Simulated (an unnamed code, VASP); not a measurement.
## BaRe2 in VASP and in the unnamed code

```
CELL_PARAMETERS angstrom
-1.74973 1.74973 6.09235
1.74973 -1.74973 6.09235
1.74973 1.74973 -6.09235
ATOMIC_POSITIONS crystal
Ba 0.00000 0.00000 0.00000
Re 0.73017 0.73017 0.00000
Re 0.26983 0.26983 0.00000
```

Alike in both runs: functional PBE; k mesh 6 × 6 × 6; occupations gaussian, width 0.1 eV; no spin polarisation.

The unnamed code relaxed the structure, and its values are those at the end. VASP's run is a single point on that final structure, the one shown.

|  | VASP | unnamed code |
| --- | --- | --- |
| version | VASP 6.6.1 | unnamed code |
| potentials or method | VASP PAW PBE potentials, release 64 (Ba_sv, Re) | scalar-relativistic, plane waves, PAW |
| plane-wave cutoff (eV) | 520 | 420 |
| valence electrons in the cell | 24 | 40 |

VASP gave:

- gap on the k mesh at the Fermi level (eV): none
- pressure (GPa): 0.2
- rms of the force components (eV/Å): 0.006

**Question.** What did the unnamed code give for the same quantities?

**Answer.** gap on the k mesh at the Fermi level (eV): none; pressure (GPa): 0.0; rms of the force components (eV/Å): 0.002.

A gap of «none» marks a metal or a gap that the smearing closes. VASP's potentials hold 24 valence electrons a cell and the unnamed code's 40, so a difference there can come from the potentials and not from the codes.

The k mesh is coarse, so the values compare programs but aren't converged. Neither program's run includes spin-orbit coupling.

How long it took:

- unnamed code: 54 s of wall time on 1 thread of an Arm Neoverse V1, started by `dft run input.yaml --threads 1 --pin off --max-ram 2560MiB --backend cpu --events-out ev --progress --plain --runs-dir out`.

Each run was timed once on a shared host, so it is rough. The unnamed code's time covers its whole relaxation, of 16 steps. The unnamed code was a development build. These times show the scale of the cost.
